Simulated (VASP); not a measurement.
# NiO2 (P3m1) in VASP: single point with LDA

Aim: the single point of NiO2 with LDA.

All numbers are computed with VASP 6.6.1; they aren't measurements. Logs are shortened: lines on timing, memory, paths and dates and some standing lists are left out, and cuts for length are marked.

### 1 The cell of the first run

It takes space group P3m1 (No. 156, trigonal). The conventional cell has a = 2.799 Å, b = 2.799 Å, c = 4.618 Å, α = 90.00°, β = 90.00°, γ = 120.00°. Within 2.5 Å of Ni (site symmetry 3m) lie 6 O at 1.87 to 1.88 Å. Within 2.5 Å of O (site symmetry 3m) lie 3 Ni at 1.88 Å and 3 O at 2.49 Å. Within 2.5 Å of O (site symmetry 3m) lie 3 Ni at 1.87 Å and 3 O at 2.49 Å.

### 2 Single point, LDA, collinear spin, ferromagnetic start

Input file INCAR:

```
SYSTEM = NiO2
PREC = Accurate
ENCUT = 600
EDIFF = 1E-6
ISMEAR = 0
SIGMA = 0.05
LREAL = .False.
LASPH = .True.
NELM = 200
ALGO = Normal
ISIF = 2
LWAVE = .False.
LCHARG = .False.
ISPIN = 2
MAGMOM = 1 0 0
LORBIT = 11
LMAXMIX = 4
NBANDS = 22
GGA_COMPAT = .False.
```

Input file KPOINTS:

```
Automatic mesh
0
Gamma
  13 13 7
  0 0 0
```

Input file POSCAR:

```
NiO2
1.0
    2.7987818650      0.0000000000      0.0000000000
   -1.3993909325      2.4238161948      0.0000000000
    0.0000000000      0.0000000000      4.6182730000
Ni O
1 2
Direct
    0.0000000000      0.0000000000      0.5000000000
    0.3333333333      0.6666666667      0.2939610000
    0.6666666667      0.3333333333      0.7038736884
```

Potentials or basis: VASP PAW LDA potentials, release 64 (Ni, O).

Run with:

```console
$ cat potpaw_LDA.64/Ni/POTCAR potpaw_LDA.64/O/POTCAR > POTCAR
$ mpirun -np 1 vasp_std > vasp.out
```

OUTCAR:

```text
SYSTEM = NiO2
   PREC = Accurate
   ENCUT = 600
   EDIFF = 1E-6
   ISMEAR = 0
   LREAL = .False.
   LASPH = .True.
   NELM = 200
   ISIF = 2
   ISPIN = 2
   LORBIT = 11

 ion  position               nearest neighbor table
   1  0.000  0.000  0.500-   3 1.87   3 1.87   3 1.87   2 1.88   2 1.88   2 1.88
   2  0.333  0.667  0.294-   1 1.88   1 1.88   1 1.88
   3  0.667  0.333  0.704-   1 1.87   1 1.87   1 1.87

  LATTYP: Found a hexagonal cell.
 ALAT       =     2.7987818650
 C/A-ratio  =     1.6501010878

  Lattice vectors:

 A1 = (   2.7987818650,   0.0000000000,   0.0000000000)
 A2 = (  -1.3993909325,   2.4238161948,   0.0000000000)
 A3 = (   0.0000000000,   0.0000000000,   4.6182730000)

Analysis of symmetry for initial positions (statically):
=====================================================================
 Subroutine PRICEL returns:
 Original cell was already a primitive cell.

 Routine SETGRP: Setting up the symmetry group for a
 hexagonal supercell.

 Subroutine GETGRP returns: Found  6 space group operations
 (whereof  6 operations were pure point group operations)
 out of a pool of 24 trial point group operations.

The static configuration has the point symmetry C_3v.

Analysis of symmetry for dynamics (positions and initial velocities):
=====================================================================
 Subroutine PRICEL returns:
 Original cell was already a primitive cell.

 Routine SETGRP: Setting up the symmetry group for a
 hexagonal supercell.

 Subroutine GETGRP returns: Found  6 space group operations
 (whereof  6 operations were pure point group operations)
 out of a pool of 24 trial point group operations.

The dynamic configuration has the point symmetry C_3v.

Analysis of structural, dynamic, and magnetic symmetry:
=====================================================================
 Subroutine PRICEL returns:
 Original cell was already a primitive cell.

 Routine SETGRP: Setting up the symmetry group for a
 hexagonal supercell.

 Subroutine GETGRP returns: Found  6 space group operations
 (whereof  6 operations were pure point group operations)
 out of a pool of 24 trial point group operations.

The overall configuration has the point symmetry C_3v.

 Subroutine INISYM returns: Found  6 space group operations
 (whereof  6 operations are pure point group operations),
 and found     1 'primitive' translations
[... 120 lines left out ...]
  Thomas-Fermi vector in A             =   2.572194
   LORBIT       =     11    0 simple, 1 ext, 2 COOP (PROOUT), +10 PAW based schemes
   GGA     = CA    functional components
   LHFCALC =     F    Hartree Fock is set to
   AEXX    =    0.0000 exact exchange contribution
   IVDW    =     0    specifies the selected vdW correction
   LEPSILON=     F    determine dielectric tensor
   LRPA    =     F    only Hartree local field effects (RPA)
 spin polarized calculation
 Gauss-broadening in eV      SIGMA  =   0.05
  energy-cutoff  :      600.00
  volume of cell :       31.33
 maximum number of plane-waves:      1075
 NGX is ok and might be reduce to    24
   NGX = 11   NGY = 11   NGZ = 19

 number of electron      22.0000005 magnetization       0.0000332

 number of electron      22.0000005 magnetization      -0.0000059

 Free energy of the ion-electron system (eV)
  ---------------------------------------------------
  ext. energy  EPLUGINS =         0.00000000
  ---------------------------------------------------
  free energy    TOTEN  =       -20.10450373 eV

  energy without entropy =      -20.10450373  energy(sigma->0) =      -20.10450373

 E-fermi :   2.6664     XC(G=0): -11.4072

 val. band max:        2.4492648180   @ k =   0.0769   0.0769   0.4286
 cond. band min:       3.2696094111   @ k =   0.3077   0.0000   0.2857
 fundamental gap:      0.8203445931
 Fermi energy:         2.6663728704

 spin component 1

 k-point     1 :       0.0000    0.0000    0.0000
  band No.  band energies     occupation
      1     -16.9550      1.00000
      2     -14.4131      1.00000
      3      -3.3807      1.00000
      4      -3.1333      1.00000
      5      -3.1333      1.00000
      6       0.2897      1.00000
[... 589 lines left out ...]
     21      26.7845      0.00000
     22      28.7004      0.00000

 [... further k-points ...]

 spin component 2

 k-point     1 :       0.0000    0.0000    0.0000
  band No.  band energies     occupation
      1     -16.9550      1.00000
      2     -14.4131      1.00000
      3      -3.3807      1.00000
      4      -3.1333      1.00000
      5      -3.1333      1.00000
      6       0.2897      1.00000
[... 589 lines left out ...]
     21      26.7845      0.00000
     22      28.7005      0.00000

 [... further k-points ...]

------------------------ aborting loop because EDIFF is reached ----------------------------------------

  FORCE on cell =-STRESS in cart. coord.  units (eV):
  Direction    XX          YY          ZZ          XY          YZ          ZX
  --------------------------------------------------------------------------------------
  -------------------------------------------------------------------------------------
  Total       -2.0460933     -2.0460933     -1.7435495      0.0000000      0.0000000      0.0000000
  in kB     -104.6375786   -104.6375786    -89.1654355      0.0000000      0.0000000      0.0000000
  external PRESSURE =     -99.4801975 kB  Pullay stress =       0.0000000 kB

 VOLUME and BASIS-vectors are now :
 -----------------------------------------------------------------------------
  energy-cutoff  :      600.00
  volume of cell :       31.33
      direct lattice vectors                 reciprocal lattice vectors
     2.798781865  0.000000000  0.000000000     0.357298299  0.206286269  0.000000000
    -1.399390933  2.423816195  0.000000000     0.000000000  0.412572538  0.000000000
     0.000000000  0.000000000  4.618273000     0.000000000  0.000000000  0.216531158

 POSITION                                       TOTAL-FORCE (eV/Angst)
 -----------------------------------------------------------------------------------
      0.00000      0.00000      2.30914        -0.000000     -0.000000     -0.151046
     -0.00000      1.61588      1.35759        -0.000000      0.000000      0.788607
      1.39939      0.80794      3.25068         0.000000     -0.000000     -0.637561
 -----------------------------------------------------------------------------------
    total drift:                                0.000000     -0.000000     -0.000007

  FREE ENERGIE OF THE ION-ELECTRON SYSTEM (eV)
  ---------------------------------------------------
  free  energy   TOTEN  =       -20.1045037266 eV

  energy  without entropy=      -20.1045037266  energy(sigma->0) =      -20.10450373

 total charge

# of ion       s       p       d       tot
------------------------------------------
    1        0.512   0.813   8.230   9.555
    2        1.579   3.299   0.000   4.877
    3        1.578   3.303   0.000   4.881
--------------------------------------------------
tot          3.668   7.415   8.230  19.314

 magnetization (x)

# of ion       s       p       d       tot
------------------------------------------
    1        0.000  -0.000   0.000   0.000
    2        0.000  -0.000   0.000   0.000
    3        0.000  -0.000   0.000  -0.000
--------------------------------------------------
tot          0.000  -0.000   0.000   0.000
```

OSZICAR:

```text
N       E                     dE             d eps       ncg     rms          rms(c)
DAV:   1     0.166544995924E+03    0.16654E+03   -0.11913E+04 11352   0.131E+03
DAV:   2    -0.134572247862E+02   -0.18000E+03   -0.16410E+03 11668   0.310E+02
DAV:   3    -0.276274129255E+02   -0.14170E+02   -0.13932E+02 13120   0.905E+01
DAV:   4    -0.277999922813E+02   -0.17258E+00   -0.17250E+00 12302   0.101E+01
DAV:   5    -0.278024472509E+02   -0.24550E-02   -0.24549E-02 13388   0.125E+00    0.287E+01
DAV:   6    -0.346737988469E+02   -0.68714E+01   -0.34352E+01 13750   0.145E+02    0.489E+01
DAV:   7    -0.202164215369E+02    0.14457E+02   -0.16430E+01 13068   0.922E+01    0.668E+00
DAV:   8    -0.201650312177E+02    0.51390E-01   -0.20968E+00 15828   0.217E+01    0.358E+00
DAV:   9    -0.201426322827E+02    0.22399E-01   -0.44940E-01 15964   0.105E+01    0.201E+00
DAV:  10    -0.201167271637E+02    0.25905E-01   -0.17322E-01 15106   0.259E+00    0.107E+00
DAV:  11    -0.201054637545E+02    0.11263E-01   -0.37761E-02 13112   0.533E+00    0.361E-01
DAV:  12    -0.201047315695E+02    0.73218E-03   -0.29481E-03 15316   0.674E-01    0.168E-01
DAV:  13    -0.201045045156E+02    0.22705E-03   -0.46159E-04 16548   0.589E-01    0.651E-02
DAV:  14    -0.201045052928E+02   -0.77710E-06   -0.16031E-04 13074   0.135E-01    0.307E-02
DAV:  15    -0.201045038932E+02    0.13995E-05   -0.15948E-05 13092   0.381E-02    0.122E-02
DAV:  16    -0.201045037266E+02    0.16664E-06   -0.61136E-07  6690   0.944E-03
   1 F= -.20104504E+02 E0= -.20104504E+02  d E =-.219150E-11  mag=    -0.0000
```

Run time: 5.4 min. Hardware: 1 thread of Oxide Virtual Turin-like, shared host; peak memory 0.23 GiB.

What came out:

```yaml
Free_energy: -20.1045 eV
Pressure: -9.9 GPa
Largest_force: 0.789 eV/Å
Band_gap_on_the_k_mesh: 0.82 eV (least direct gap 1.05 eV)
Net_moment: 0.00 μB per cell
Valence_electrons_inside_the_program's_atomic_spheres: Ni 9.55; O 4.88
```

Forces on the atoms (eV/Å):
```
Ni   0.000  0.000 -0.151
O    0.000  0.000  0.789
O    0.000  0.000 -0.638
```

Caveat: the cell stands under tension; the moments typed at the start vanished in this run. A k mesh can miss the band edges.
